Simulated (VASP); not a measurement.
# HfB5 (F-43m) in VASP: further runs, part 2 of 2

VASP 6.6.1. The steps go on from the part before.

### Step 3. Single point, PBE

Input file INCAR:

```
SYSTEM = HfB5
  ALGO = Normal
  EDIFF = 1E-6
  ENCUT = 500
  GGA = PE
  GGA_COMPAT = .FALSE.
  ISIF = 2
  ISMEAR = 0
  LASPH = .TRUE.
  LCHARG = .FALSE.
  LREAL = .FALSE.
  LWAVE = .FALSE.
  NBANDS = 22
  NELM = 120
  PREC = Accurate
  SIGMA = 0.1
```

Input file KPOINTS:

```
k-points
0
G
  6 6 6
  0 0 0
```

Input file POSCAR:

```
HfB5
1.0
    0.0000000000      3.0046037600      3.0046037600
    3.0046037600      0.0000000000      3.0046037600
    3.0046037600      3.0046037600      0.0000000000
Hf B
1 5
Direct
    0.0000000000      0.0000000000      0.0000000000
    0.7500000000      0.7500000000      0.7500000000
    0.3750000000      0.3750000000      0.8750000000
    0.3750000000      0.8750000000      0.3750000000
    0.8750000000      0.3750000000      0.3750000000
    0.3750000000      0.3750000000      0.3750000000
```

Potentials or basis: VASP PAW PBE potentials, release 64 (Hf_pv, B).

On the command line:

```bash
$ cat potpaw_PBE.64/Hf_pv/POTCAR potpaw_PBE.64/B/POTCAR > POTCAR
$ mpirun -np 1 vasp_std > vasp.out
```

OUTCAR:

```text
SYSTEM = HfB5
   EDIFF = 1E-6
   ENCUT = 500
   GGA = PE
   ISIF = 2
   ISMEAR = 0
   LASPH = .TRUE.
   LREAL = .FALSE.
   NELM = 120
   PREC = Accurate

 ion  position               nearest neighbor table
   1  0.000  0.000  0.000-   3 2.49   4 2.49   5 2.49   4 2.49   5 2.49   6 2.49   3 2.49   5 2.49
                             6 2.49   3 2.49   4 2.49   6 2.49   2 2.60   2 2.60   2 2.60   2 2.60
   2  0.750  0.750  0.750-   1 2.60   1 2.60   1 2.60   1 2.60
   3  0.375  0.375  0.875-   6 2.12   4 2.12   5 2.12   6 2.12   4 2.12   5 2.12   1 2.49   1 2.49
                             1 2.49
   4  0.375  0.875  0.375-   6 2.12   3 2.12   3 2.12   5 2.12   6 2.12   5 2.12   1 2.49   1 2.49
                             1 2.49
   5  0.875  0.375  0.375-   6 2.12   3 2.12   4 2.12   3 2.12   4 2.12   6 2.12   1 2.49   1 2.49
                             1 2.49
   6  0.375  0.375  0.375-   3 2.12   4 2.12   5 2.12   3 2.12   4 2.12   5 2.12   1 2.49   1 2.49
                             1 2.49

  LATTYP: Found a face centered cubic cell.
 ALAT       =     6.0092075200

  Lattice vectors:

 A1 = (   0.0000000000,   3.0046037600,   3.0046037600)
 A2 = (   3.0046037600,   0.0000000000,   3.0046037600)
 A3 = (   3.0046037600,   3.0046037600,   0.0000000000)

Analysis of symmetry for initial positions (statically):
=====================================================================
 Subroutine PRICEL returns:
 Original cell was already a primitive cell.

 Routine SETGRP: Setting up the symmetry group for a
 face centered cubic supercell.

 Subroutine GETGRP returns: Found 24 space group operations
 (whereof 24 operations were pure point group operations)
 out of a pool of 48 trial point group operations.

The static configuration has the point symmetry T_d .

Analysis of symmetry for dynamics (positions and initial velocities):
=====================================================================
 Subroutine PRICEL returns:
 Original cell was already a primitive cell.

[... 129 lines left out ...]
  Thomas-Fermi vector in A             =   2.397817
   LORBIT       =      0    0 simple, 1 ext, 2 COOP (PROOUT), +10 PAW based schemes
   GGA     = PE    functional components
   LHFCALC =     F    Hartree Fock is set to
   AEXX    =    0.0000 exact exchange contribution
   IVDW    =     0    specifies the selected vdW correction
   LEPSILON=     F    determine dielectric tensor
   LRPA    =     F    only Hartree local field effects (RPA)
 non-spin polarized calculation
 Gauss-broadening in eV      SIGMA  =   0.10
  energy-cutoff  :      500.00
  volume of cell :       54.25
 maximum number of plane-waves:      1411
   NGX = 15   NGY = 15   NGZ = 15

 number of electron      24.9999998 magnetization

 Free energy of the ion-electron system (eV)
  ---------------------------------------------------
  ext. energy  EPLUGINS =         0.00000000
  ---------------------------------------------------
  free energy    TOTEN  =       -38.23255266 eV

  energy without entropy =      -38.21318385  energy(sigma->0) =      -38.22286825

 E-fermi :   6.3920     XC(G=0): -12.2181

 val. band max:        6.3793898019   @ k =   0.5000   0.3333   0.0000
 cond. band min:       6.4038531408   @ k =   0.3333   0.1667   0.0000
 fundamental gap:      0.0244633389
 Fermi energy:         6.3920336124

 k-point     1 :       0.0000    0.0000    0.0000
  band No.  band energies     occupation
      1     -22.8546      2.00000
      2     -22.8546      2.00000
      3     -22.8546      2.00000
      4      -7.3090      2.00000
      5      -0.0652      2.00000
      6       1.0602      2.00000
[... 389 lines left out ...]
     21      12.9067      0.00000
     22      14.0845      0.00000

------------------------ aborting loop because EDIFF is reached ----------------------------------------

  FORCE on cell =-STRESS in cart. coord.  units (eV):
  Direction    XX          YY          ZZ          XY          YZ          ZX
  --------------------------------------------------------------------------------------
  -------------------------------------------------------------------------------------
  Total       -3.4334921     -3.4334921     -3.4334921     -0.0000000      0.0000000      0.0000000
  in kB     -101.4039830   -101.4039830   -101.4039830     -0.0000000      0.0000000      0.0000000
  external PRESSURE =    -101.4039830 kB  Pullay stress =       0.0000000 kB

 VOLUME and BASIS-vectors are now :
 -----------------------------------------------------------------------------
  energy-cutoff  :      500.00
  volume of cell :       54.25
      direct lattice vectors                 reciprocal lattice vectors
     0.000000000  3.004603760  3.004603760    -0.166411294  0.166411294  0.166411294
     3.004603760  0.000000000  3.004603760     0.166411294 -0.166411294  0.166411294
     3.004603760  3.004603760  0.000000000     0.166411294  0.166411294 -0.166411294

 POSITION                                       TOTAL-FORCE (eV/Angst)
 -----------------------------------------------------------------------------------
      0.00000      0.00000      0.00000        -0.000000     -0.000000     -0.000000
      4.50691      4.50691      4.50691        -0.000000     -0.000000     -0.000000
      3.75575      3.75575      2.25345        -0.403728     -0.403728      0.403728
      3.75575      2.25345      3.75575        -0.403728      0.403728     -0.403728
      2.25345      3.75575      3.75575         0.403728     -0.403728     -0.403728
      2.25345      2.25345      2.25345         0.403728      0.403728      0.403728
 -----------------------------------------------------------------------------------
    total drift:                               -0.000000     -0.000000     -0.000000

  FREE ENERGIE OF THE ION-ELECTRON SYSTEM (eV)
  ---------------------------------------------------
  free  energy   TOTEN  =       -38.2325526583 eV

  energy  without entropy=      -38.2131838463  energy(sigma->0) =      -38.22286825
```

Wall time 14 s (1 thread of Intel Xeon 8481C, shared host); peak memory 0.18 GiB.

Results:

| Quantity | Value |
| --- | --- |
| Free energy | -38.2326 eV |
| Pressure | -10.1 GPa |
| Band gap on the k mesh | zero (an odd number of electrons rules out a gap without spin polarisation) |

Caveat: the cell stands under tension; spin-orbit coupling is left out, which moves the levels of the heavy elements; an odd number of electrons without spin polarisation forces a metal; a magnetic or distorted state may lie lower.

The gap in the log of VASP goes by the Fermi energy; the results here count the filled bands.